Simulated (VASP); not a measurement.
Co, 2 atoms in the cell. Symmetry: P2_1/m, No. 11, monoclinic system. The conventional cell has a = 2.507 Å, b = 4.069 Å, c = 2.507 Å, α = 90.00°, β = 120.00°, γ = 90.00°. Co (site symmetry m) has 12 Co at 2.48 to 2.51 Å within 3.3 Å. 

- Program: VASP 6.6.1
- Task: single point
- Functional: PBE
- Potentials or basis: VASP PAW PBE potentials, release 64 (Co)
- Cutoff: 600 eV
- k mesh: 4 × 4 × 2
- Occupations: gaussian, width 0.1 eV
- Spin: non-collinear spin, typed start
- Starting moments: [[0.0, 0.0, 1.8], [-0.0, -0.0, -1.8]] μB
- Dipole correction: no
- Further INCAR settings: ALGO = Normal; EDIFF = 1e-06; NBANDS = 30

Potentials or basis: VASP PAW PBE potentials, release 64 (Co).

Run with:

```console
$ cat potpaw_PBE.64/Co/POTCAR > POTCAR
$ mpirun -np 1 vasp_ncl > vasp.out
```

Hardware: 1 thread of Intel Xeon 8481C, on a shared host.

Task: How long does it take, and how much memory?

Result: Wall time 5.2 min on 1 thread of Intel Xeon 8481C, with other jobs on the host, peak memory 0.22 GiB. Counts: scf iterations 49, k points 32.
